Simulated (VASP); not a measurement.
**Ti2CO2: single point with r2SCAN+rVV10**

System: Ti2CO2, a slab with vacuum.

```
O Ti C
1.0
     3.04557    0.00000    0.00000
    -1.52278    2.63754    0.00000
     0.00000    0.00000   22.60000
O Ti C
2 2 1
Direct
  0.00000 0.00000 0.47201
  0.66667 0.33333 0.66516
  0.66667 0.33333 0.51103
  0.00000 0.00000 0.62612
  0.33333 0.66667 0.56854
```

- Program: VASP 6.6.1
- Task: single point
- Functional: r2SCAN
- Dispersion: rVV10
- Potentials or basis: VASP PAW PBE potentials, release 64 (O, Ti_sv, C)
- Cutoff: 580 eV
- k mesh: 12 × 12 × 1
- Occupations: gaussian, width 0.04 eV
- Spin: no spin polarisation

```json
{
  "Largest force": "0.096 eV/Å",
  "Band gap on the k mesh": "0.64 eV (least direct gap 0.86 eV)"
}
```

Forces in eV/Å, atoms in the order of the input:
```
O    0.000  0.000 -0.096
O    0.000  0.000  0.080
Ti   0.000  0.000  0.033
Ti   0.000  0.000 -0.039
C    0.000  0.000  0.021
```

Levels at points of the mesh, in eV from the valence-band top:
| k point | band 17 | band 18 | band 19 | band 20 | band 21 | band 22 | band 23 | band 24 |
| --- | --- | --- | --- | --- | --- | --- | --- | --- |
| (0.00, 0.00, 0.00) | -4.62 | -1.10 | 0.00 | 0.00 | 0.86 | 0.86 | 1.72 | 1.72 |
| (0.50, 0.00, 0.00) | -4.22 | -3.56 | -1.91 | -1.64 | 0.64 | 1.90 | 2.39 | 2.41 |

Wall time 13 min on 1 thread of Intel(R) Xeon(R) Processor (Emerald Rapids), with other jobs on the host, peak memory 0.78 GiB.

Caveat: the PAW data sets were made with another functional, which shifts forces and pressure a little.
